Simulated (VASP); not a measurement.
# NdBeF2 (P6/mmm) in VASP: a series of runs

NdBeF2 is run at these levels: PBE; tasks: single point.

Everything below comes from runs of VASP 6.6.1. Logs are shortened: lines on timing, memory, paths and dates and some standing lists are left out, and cuts for length are marked.

### 1 The cell of the first run

It takes space group P6/mmm (No. 191, hexagonal). Conventional cell: a = 3.689 Å, b = 3.689 Å, c = 7.702 Å, α = 90.00°, β = 90.00°, γ = 120.00°. Nd (site symmetry 6/mmm) has 2 F at 2.39 Å within 3.2 Å. Be (site symmetry 6/mmm) has 2 F at 1.47 Å within 2.0 Å. Within 2.0 Å of F (site symmetry 6mm) lie 1 Be at 1.47 Å.

The cell was generated, and may not be a known phase.

### 2 Single point, PBE

INCAR reads:

```
SYSTEM = NdBeF2
PREC = Accurate ; ENCUT = 600
EDIFF = 1E-6 ; ISMEAR = 0
SIGMA = 0.1 ; LREAL = .FALSE.
LASPH = .TRUE. ; NELM = 200
ALGO = Normal ; ISIF = 2
LWAVE = .FALSE. ; LCHARG = .FALSE.
GGA = PE ; NBANDS = 23
GGA_COMPAT = .FALSE. ; LMAXMIX = 6
```

KPOINTS reads:

```
Automatic mesh
0
G
  6 6 4
  0 0 0
```

POSCAR reads:

```
NdBeF2
1.0
    3.6891762112      0.0000000000      0.0000000000
   -1.8445881056      3.1949203179      0.0000000000
    0.0000000000      0.0000000000      7.7024181768
Nd Be F
1 1 2
Direct
    0.0000000000      0.0000000000      0.0000000000
    0.0000000000      0.0000000000      0.5000000000
    0.0000000000      0.0000000000      0.6902277103
    0.0000000000      0.0000000000      0.3097722897
```

Potentials or basis: VASP PAW PBE potentials, release 64 (Nd, Be, F).

Launch:

```
cat potpaw_PBE.64/Nd/POTCAR potpaw_PBE.64/Be/POTCAR potpaw_PBE.64/F/POTCAR > POTCAR
mpirun -np 1 vasp_std > vasp.out
```

OUTCAR:

```text
SYSTEM = NdBeF2
   PREC = Accurate
   ENCUT = 600
   EDIFF = 1E-6
   ISMEAR = 0
   LREAL = .FALSE.
   LASPH = .TRUE.
   NELM = 200
   ISIF = 2
   GGA = PE

 ion  position               nearest neighbor table
   1  0.000  0.000  0.000-   3 2.39   4 2.39
   2  0.000  0.000  0.500-   3 1.47   4 1.47
   3  0.000  0.000  0.690-   2 1.47   1 2.39
   4  0.000  0.000  0.310-   2 1.47   1 2.39

  LATTYP: Found a hexagonal cell.
 ALAT       =     3.6891762112
 C/A-ratio  =     2.0878423084

  Lattice vectors:

 A1 = (   3.6891762112,   0.0000000000,   0.0000000000)
 A2 = (  -1.8445881056,   3.1949203179,   0.0000000000)
 A3 = (   0.0000000000,   0.0000000000,   7.7024181768)

Analysis of symmetry for initial positions (statically):
=====================================================================
 Subroutine PRICEL returns:
 Original cell was already a primitive cell.

 Routine SETGRP: Setting up the symmetry group for a
 hexagonal supercell.

 Subroutine GETGRP returns: Found 24 space group operations
 (whereof 24 operations were pure point group operations)
 out of a pool of 24 trial point group operations.

The static configuration has the point symmetry D_6h.

Analysis of symmetry for dynamics (positions and initial velocities):
=====================================================================
 Subroutine PRICEL returns:
 Original cell was already a primitive cell.

 Routine SETGRP: Setting up the symmetry group for a
 hexagonal supercell.

 Subroutine GETGRP returns: Found 24 space group operations
 (whereof 24 operations were pure point group operations)
 out of a pool of 24 trial point group operations.

The dynamic configuration has the point symmetry D_6h.

 Subroutine INISYM returns: Found 24 space group operations
 (whereof 24 operations are pure point group operations),
 and found     1 'primitive' translations

----------------------------------------------------------------------------------------

                                     Primitive cell

  volume of cell :      90.7855

  direct lattice vectors                    reciprocal lattice vectors
     3.689176211  0.000000000  0.000000000     0.271063225  0.156498426  0.000000000
    -1.844588106  3.194920318  0.000000000     0.000000000  0.312996851  0.000000000
     0.000000000  0.000000000  7.702418177     0.000000000  0.000000000  0.129829357

  length of vectors
     3.689176211  3.689176211  7.702418177     0.312996851  0.312996851  0.129829357

  position of ions in fractional coordinates (direct lattice)
     0.000000000  0.000000000  0.000000000
     0.000000000  0.000000000  0.500000000
     0.000000000  0.000000000  0.690227710
     0.000000000  0.000000000  0.309772290

  ion indices of the primitive-cell ions
   primitive index   ion index
                 1           1
                 2           2
                 3           3
                 4           4

----------------------------------------------------------------------------------------

 KPOINTS: Automatic mesh

Automatic generation of k-mesh.
 Grid dimensions read from file:
 generate k-points for:    6    6    4

 Generating k-lattice:

  Cartesian coordinates                     Fractional coordinates (reciprocal lattice)
     0.045177204  0.026083071  0.000000000     0.166666667  0.000000000  0.000000000
     0.000000000  0.052166142  0.000000000     0.000000000  0.166666667  0.000000000
     0.000000000  0.000000000  0.032457339     0.000000000  0.000000000  0.250000000

  Length of vectors
     0.052166142  0.052166142  0.032457339

  Shift w.r.t. Gamma in fractional coordinates (k-lattice)
     0.000000000  0.000000000  0.000000000

 Subroutine IBZKPT returns following result:
 ===========================================

 Found     21 irreducible k-points:

 Following reciprocal coordinates:
            Coordinates               Weight
  0.000000  0.000000  0.000000      1.000000
  0.166667 -0.000000  0.000000      6.000000
  0.333333 -0.000000  0.000000      6.000000
  0.500000 -0.000000  0.000000      3.000000
  0.166667  0.166667  0.000000      6.000000
  0.333333  0.166667  0.000000     12.000000
[... 13 lines left out ...]
  0.333333  0.166667  0.500000     12.000000
  0.333333  0.333333  0.500000      2.000000
   k-points           NKPTS =     21   k-points in BZ     NKDIM =     21   number of bands    NBANDS=     23
   number of dos      NEDOS =    301   number of ions     NIONS =      4
   total plane-waves  NPLWV =  57600
   dimension x,y,z NGX =    30 NGY =   30 NGZ =   64
   dimension x,y,z NGXF=    60 NGYF=   60 NGZF=  128
   ions per type =               1   1   2
   NGX,Y,Z   is equivalent  to a cutoff of  13.52, 13.52, 13.81 a.u.
   NGXF,Y,Z  is equivalent  to a cutoff of  27.04, 27.04, 27.63 a.u.
 SYSTEM =  NdBeF2
   PREC   = accura    normal or accurate (medium, high low for compatibility)
   ISTART =      0    job   : 0-new  1-cont  2-samecut
[... 39 lines left out ...]
 Gauss-broadening in eV      SIGMA  =   0.10
  energy-cutoff  :      600.00
  volume of cell :       90.79
 maximum number of plane-waves:      3102
 NGX is ok and might be reduce to    30
   NGX = 15   NGY = 15   NGZ = 31

 number of electron      30.0000008 magnetization

 Free energy of the ion-electron system (eV)
  ---------------------------------------------------
  ext. energy  EPLUGINS =         0.00000000
  ---------------------------------------------------
  free energy    TOTEN  =       -19.24512325 eV

  energy without entropy =      -19.09801681  energy(sigma->0) =      -19.17157003

 E-fermi :   2.6576     XC(G=0):  -8.0920

 val. band max:        2.6540209236   @ k =   0.1667   0.1667   0.0000
 cond. band min:       2.6693000547   @ k =   0.1667   0.1667   0.5000
 fundamental gap:      0.0152791311
 Fermi energy:         2.6575569575

 k-point     1 :       0.0000    0.0000    0.0000
  band No.  band energies     occupation
      1     -34.7221      2.00000
      2     -24.2260      2.00000
      3     -24.0257      2.00000
      4     -16.1677      2.00000
      5     -15.5796      2.00000
      6     -15.5796      2.00000
[... 15 lines left out ...]
     22       4.6043      0.00000
     23       4.6043      0.00000

 k-point     2 :       0.1667   -0.0000    0.0000
  band No.  band energies     occupation
      1     -34.7021      2.00000
      2     -24.2180      2.00000
      3     -24.0168      2.00000
      4     -16.1403      2.00000
      5     -15.7909      2.00000
      6     -15.6270      2.00000
[... 15 lines left out ...]
     22       4.1538      0.00000
     23       4.6747      0.00000

 k-point     3 :       0.3333   -0.0000    0.0000
  band No.  band energies     occupation
      1     -34.6619      2.00000
      2     -24.2018      2.00000
      3     -23.9990      2.00000
      4     -16.1878      2.00000
      5     -16.0848      2.00000
      6     -15.7200      2.00000
[... 15 lines left out ...]
     22       3.8549      0.00000
     23       4.4518      0.00000

 k-point     4 :       0.5000   -0.0000    0.0000
  band No.  band energies     occupation
      1     -34.6416      2.00000
      2     -24.1937      2.00000
      3     -23.9900      2.00000
      4     -16.3751      2.00000
      5     -16.0566      2.00000
      6     -15.7655      2.00000
[... 15 lines left out ...]
     22       3.7258      0.00000
     23       4.9565      0.00000

 k-point     5 :       0.1667    0.1667    0.0000
  band No.  band energies     occupation
      1     -34.6720      2.00000
      2     -24.2059      2.00000
      3     -24.0035      2.00000
      4     -16.0988      2.00000
      5     -16.0531      2.00000
      6     -15.7389      2.00000
[... 356 lines left out ...]
 k-point    19 :       0.1667    0.1667    0.5000
  band No.  band energies     occupation
      1     -34.6721      2.00000
      2     -24.1177      2.00000
      3     -24.0952      2.00000
      4     -16.0853      2.00000
      5     -16.0531      2.00000
      6     -15.7389      2.00000
[... 15 lines left out ...]
     22       3.6369      0.00000
     23       4.2090      0.00000

 k-point    20 :       0.3333    0.1667    0.5000
  band No.  band energies     occupation
      1     -34.6417      2.00000
      2     -24.1067      2.00000
      3     -24.0807      2.00000
      4     -16.2775      2.00000
      5     -16.0429      2.00000
      6     -15.8758      2.00000
[... 15 lines left out ...]
     22       3.7234      0.00000
     23       4.4946      0.00000

 k-point    21 :       0.3333    0.3333    0.5000
  band No.  band energies     occupation
      1     -34.6315      2.00000
      2     -24.1030      2.00000
      3     -24.0759      2.00000
      4     -16.1411      2.00000
      5     -16.1411      2.00000
      6     -16.0287      2.00000
[... 15 lines left out ...]
     22       4.2250      0.00000
     23       4.2250      0.00000

------------------------ aborting loop because EDIFF is reached ----------------------------------------

  FORCE on cell =-STRESS in cart. coord.  units (eV):
  Direction    XX          YY          ZZ          XY          YZ          ZX
  --------------------------------------------------------------------------------------
  -------------------------------------------------------------------------------------
  Total       -1.0389683     -1.0389683      0.0798882      0.0000000      0.0000000      0.0000000
  in kB      -18.3356514    -18.3356514      1.4098622      0.0000000      0.0000000      0.0000000
  external PRESSURE =     -11.7538136 kB  Pullay stress =       0.0000000 kB

 VOLUME and BASIS-vectors are now :
 -----------------------------------------------------------------------------
  energy-cutoff  :      600.00
  volume of cell :       90.79
      direct lattice vectors                 reciprocal lattice vectors
     3.689176211  0.000000000  0.000000000     0.271063225  0.156498426  0.000000000
    -1.844588106  3.194920318  0.000000000     0.000000000  0.312996851  0.000000000
     0.000000000  0.000000000  7.702418177     0.000000000  0.000000000  0.129829357

 POSITION                                       TOTAL-FORCE (eV/Angst)
 -----------------------------------------------------------------------------------
      0.00000      0.00000      0.00000        -0.000000     -0.000000      0.000000
      0.00000      0.00000      3.85121        -0.000000     -0.000000      0.000000
      0.00000      0.00000      5.31642         0.000000     -0.000000     -0.344453
      0.00000      0.00000      2.38600         0.000000      0.000000      0.344453
 -----------------------------------------------------------------------------------
    total drift:                               -0.000000      0.000000      0.000000

  FREE ENERGIE OF THE ION-ELECTRON SYSTEM (eV)
  ---------------------------------------------------
  free  energy   TOTEN  =       -19.2451232457 eV

  energy  without entropy=      -19.0980168075  energy(sigma->0) =      -19.17157003
```

Wall time 3.2 min (1 thread of Oxide Virtual Turin-like, shared host); peak memory 0.23 GiB.

Results:

```yaml
Free_energy: -19.2451 eV
Pressure: -1.2 GPa
Largest_force: 0.344 eV/Å
Band_gap_on_the_k_mesh: zero (bands 15 and 16 overlap by 0.19 eV)
```

Forces in eV/Å, atoms in the order of the input:
```
Nd   0.000  0.000  0.000
Be   0.000  0.000  0.000
F    0.000  0.000 -0.344
F    0.000  0.000  0.344
```

Stress tensor (GPa, compression positive):
```
-1.83  0.00  0.00
 0.00 -1.83  0.00
 0.00  0.00  0.14
```

Levels at points of the mesh, in eV from the Fermi level:
```tsv
k point	band 12	band 13	band 14	band 15	band 16	band 17	band 18	band 19
(0.00, 0.00, 0.00)	-7.32	-2.57	-1.08	-0.19	-0.12	0.05	0.05	0.24
(0.50, 0.00, 0.00)	-7.41	-0.98	-0.06	0.03	0.12	0.15	0.17	0.18
(0.00, 0.00, 0.50)	-7.27	-2.41	-1.25	-0.19	-0.10	0.05	0.05	0.24
(0.50, 0.00, 0.50)	-7.36	-0.96	-0.06	0.05	0.12	0.16	0.17	0.17
```

Caveat: spin-orbit coupling is left out, which moves the levels of the heavy elements; the run has no spin polarisation; semilocal functionals describe open f shells poorly, which spoils levels, moments and volumes. Spin polarisation is off, so any magnetic state and its effect on volume and gap are missing.

### 3 Single point, PBE

This run uses another cell than the first one, of 23.32 Å³/atom.

INCAR reads:

```
SYSTEM = NdBeF2
  PREC = Accurate
  ENCUT = 600
  EDIFF = 1E-6
  ISMEAR = 0
  SIGMA = 0.1
  LREAL = .FALSE.
  LASPH = .TRUE.
  NELM = 200
  ALGO = Normal
  ISIF = 2
  LWAVE = .FALSE.
  LCHARG = .TRUE.
  GGA = PE
  LELF = .TRUE.
  LVHAR = .TRUE.
  NBANDS = 23
  GGA_COMPAT = .FALSE.
  LMAXMIX = 6
```

KPOINTS reads:

```
regular mesh
0
G
  6 6 4
  0 0 0
```

POSCAR reads:

```
NdBeF2
1.0
    4.4897820200      0.0000000000      0.0000000000
   -2.2448910100      3.8882652900      0.0000000000
    0.0000000000      0.0000000000      5.3432125000
Nd Be F
1 1 2
Direct
    0.0000000000      0.0000000000      0.0000000000
    0.0000000000      0.0000000000      0.5000000000
    0.0000000000      0.0000000000      0.7268827900
    0.0000000000      0.0000000000      0.2731172100
```

Potentials or basis: VASP PAW PBE potentials, release 64 (Nd, Be, F).

Launch:

```
cat potpaw_PBE.64/Nd/POTCAR potpaw_PBE.64/Be/POTCAR potpaw_PBE.64/F/POTCAR > POTCAR
mpirun -np 1 vasp_std > vasp.out
```

Wall time 3 min (1 thread of Oxide Virtual Turin-like, shared host); peak memory 0.24 GiB.

It converged, with:

```yaml
Free_energy: 6.7152 eV
Pressure: 86.8 GPa
Largest_force: 27.401 eV/Å
Band_gap_on_the_k_mesh: zero (bands 15 and 16 overlap by 0.12 eV)
```

Forces in eV/Å, atoms in the order of the input:
```
Nd    0.000   0.000   0.000
Be    0.000   0.000   0.000
F     0.000   0.000 -27.401
F     0.000   0.000  27.401
```

Stress tensor (GPa, compression positive):
```
 -6.35   0.00   0.00
  0.00  -6.35   0.00
  0.00   0.00 273.11
```

Levels at points of the mesh, in eV from the Fermi level:
```tsv
k point	band 13	band 14	band 15	band 16	band 17	band 18
(0.00, 0.00, 0.00)	-2.83	0.01	0.01	0.03	0.03	0.07
(0.50, 0.00, 0.00)	-1.49	-0.90	-0.16	-0.01	0.06	0.16
(0.00, 0.00, 0.50)	-1.89	-1.15	-0.01	-0.01	0.07	0.23
(0.50, 0.00, 0.50)	-0.38	-0.15	-0.10	0.05	0.12	0.13
```

Caveat: the stress differs along the axes, from -6 to 273 GPa; spin-orbit coupling is left out, which moves the levels of the heavy elements; the run has no spin polarisation; semilocal functionals describe open f shells poorly, which spoils levels, moments and volumes; forces of over 1 eV/Å act on the atoms, so gaps and moduli don't describe the material at rest.

### 4 Single point, PBE

This run uses another cell than the first one, of 22.88 Å³/atom.

INCAR reads:

```
SYSTEM = NdBeF2
PREC     = Accurate       ! precision mode
ENCUT    = 600            ! plane-wave cutoff, eV
EDIFF    = 1E-6           ! SCF threshold, eV
ISMEAR   = 0              ! smearing method
SIGMA    = 0.1            ! smearing width, eV
LREAL    = .False.        ! projectors in reciprocal space
LASPH    = .True.         ! aspherical terms in the spheres
NELM     = 200            ! most SCF steps
ALGO     = Normal         ! electronic algorithm
ISIF     = 2              ! what is computed and relaxed
LWAVE    = .False.        ! write WAVECAR
LCHARG   = .True.         ! write CHGCAR
GGA      = PE             ! functional
LELF     = .True.         ! ELF
LVHAR    = .True.       
NBANDS   = 23             ! bands
GGA_COMPAT= .False.      
LMAXMIX  = 6              ! l up to which the mixer works
```

KPOINTS reads:

```
Automatic mesh
0
Gamma
  12 12 6
  0 0 0
```

POSCAR reads:

```
NdBeF2
1.0
    3.7037442691      0.0000000000      0.0000000000
   -1.8518721346      3.2075366262      0.0000000000
    0.0000000000      0.0000000000      7.7035438858
Nd Be F
1 1 2
Direct
    0.0000000000      0.0000000000      0.0000000000
    0.0000000000      0.0000000000      0.5000000000
    0.0000000000      0.0000000000      0.6898405011
    0.0000000000      0.0000000000      0.3101594989
```

Launch:

```
cat potpaw_PBE.64/Nd/POTCAR potpaw_PBE.64/Be/POTCAR potpaw_PBE.64/F/POTCAR > POTCAR
mpirun -np 1 vasp_std > vasp.out
```

Wall time 9.3 min (1 thread of Oxide Virtual Turin-like, shared host); peak memory 0.36 GiB.

It converged, with:

```yaml
Free_energy: -19.2433 eV
Pressure: -1.1 GPa
Largest_force: 0.264 eV/Å
Band_gap_on_the_k_mesh: zero (bands 15 and 16 overlap by 0.15 eV)
```

Forces in eV/Å, atoms in the order of the input:
```
Nd   0.000  0.000  0.000
Be   0.000  0.000  0.000
F    0.000  0.000 -0.264
F    0.000  0.000  0.264
```

Stress tensor (GPa, compression positive):
```
-1.80  0.00  0.00
 0.00 -1.80  0.00
 0.00  0.00  0.28
```

Levels at points of the mesh, in eV from the Fermi level:
```csv
k point,band 12,band 13,band 14,band 15,band 16,band 17,band 18,band 19
"(0.00, 0.00, 0.00)",-7.35,-2.61,-1.08,-0.19,-0.10,0.06,0.06,0.22
"(0.50, 0.00, 0.00)",-7.44,-1.01,-0.05,0.01,0.11,0.15,0.17,0.20
"(0.00, 0.00, 0.50)",-7.31,-2.45,-1.25,-0.19,-0.08,0.06,0.06,0.22
"(0.50, 0.00, 0.50)",-7.39,-0.99,-0.05,0.03,0.11,0.16,0.17,0.19
```

Caveat: spin-orbit coupling is left out, which moves the levels of the heavy elements; the run has no spin polarisation; semilocal functionals describe open f shells poorly, which spoils levels, moments and volumes. Spin polarisation is off, so any magnetic state and its effect on volume and gap are missing.

### 5 Overview

```tsv
cell	k mesh	gap on the mesh (eV)	pressure (GPa)	largest force (eV/Å)
a = 3.689, b = 3.689, c = 7.702 Å, angles 90.0, 90.0, 120.0°, 4 atoms, atomic positions A	6 × 6 × 4	none	-1.2	0.34
a = 4.490, b = 4.490, c = 5.343 Å, angles 90.0, 90.0, 120.0°, 4 atoms, atomic positions B	6 × 6 × 4	none	86.8	27.40
a = 3.704, b = 3.704, c = 7.704 Å, angles 90.0, 90.0, 120.0°, 4 atoms, atomic positions C	12 × 12 × 6	none	-1.1	0.26
```

Alike in all rows: task single point; level PBE; potentials or basis VASP PAW PBE potentials, release 64 (Nd, Be, F); no spin polarisation; cutoff (eV) 600; smearing gaussian 0.1 eV.

Caveats: spin-orbit coupling is left out, which moves the levels of the heavy elements; the run has no spin polarisation; semilocal functionals describe open f shells poorly, which spoils levels, moments and volumes; the stress differs along the axes, from -6 to 273 GPa (at least some runs); forces of over 1 eV/Å act on the atoms, so gaps and moduli don't describe the material at rest (at least some runs).

Absolute energies hang on the potentials; compare differences alone.
